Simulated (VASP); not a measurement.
Write the native input for VASP 6.6.1 that does the following.

| Item | Value |
| --- | --- |
| Task | single point |
| Functional | PBE |
| Potentials or basis | VASP PAW PBE potentials, release 64 (Ta_pv, F) |
| Cutoff | 520 eV |
| k mesh | 18 × 18 × 18 |
| Occupations | gaussian, width 0.1 eV |
| Spin | no spin polarisation |
| Dipole correction | no |
| Further INCAR settings | ALGO = Normal; EDIFF = 1e-06; NBANDS = 22 |

The structure of Ta2F lies in POSCAR:

```
Ta2F
1.0
    1.5697567041      0.9062994557      5.7426595139
   -1.5697567041      0.9062994557      5.7426595139
    0.0000000000     -1.8125989113      5.7426595139
Ta F
2 1
Direct
    0.7769918459      0.7769918459      0.7769918459
    0.2230081541      0.2230081541      0.2230081541
    0.0000000000      0.0000000000      0.0000000000
```

The cell was generated, and may not be a known phase.

The input as run:

INCAR

```
ALGO     = Normal         # electronic algorithm
EDIFF    = 1E-6           # SCF threshold, eV
ENCUT    = 520            # plane-wave cutoff, eV
GGA      = PE             # functional
ISIF     = 2              # what is computed and relaxed
ISMEAR   = 0              # smearing method
LASPH    = True           # aspherical terms in the spheres
LCHARG   = False          # write CHGCAR
LREAL    = False          # projectors in reciprocal space
LWAVE    = False          # write WAVECAR
NBANDS   = 22             # bands
NELM     = 60             # most SCF steps
PREC     = Accurate       # precision mode
SIGMA    = 0.1            # smearing width, eV
```

KPOINTS

```
k-points
0
Gamma
  18 18 18
```

Potentials or basis: VASP PAW PBE potentials, release 64 (Ta_pv, F).

The run is started by

```bash
$ cat potpaw_PBE.64/Ta_pv/POTCAR potpaw_PBE.64/F/POTCAR > POTCAR
$ mpirun -np 1 vasp_std > vasp.out
```

Results of the run:

```
Pressure               : 0.0 GPa
Largest force          : 0.003 eV/Å
Band gap on the k mesh : zero (an odd number of electrons rules out a gap without spin polarisation)
```

Caveat: spin-orbit coupling is left out, which moves the levels of the heavy elements.

Wall time 19 min on 1 thread of Intel(R) Xeon(R) Platinum 8488C (Sapphire Rapids) (shared host), peak memory 0.73 GiB.
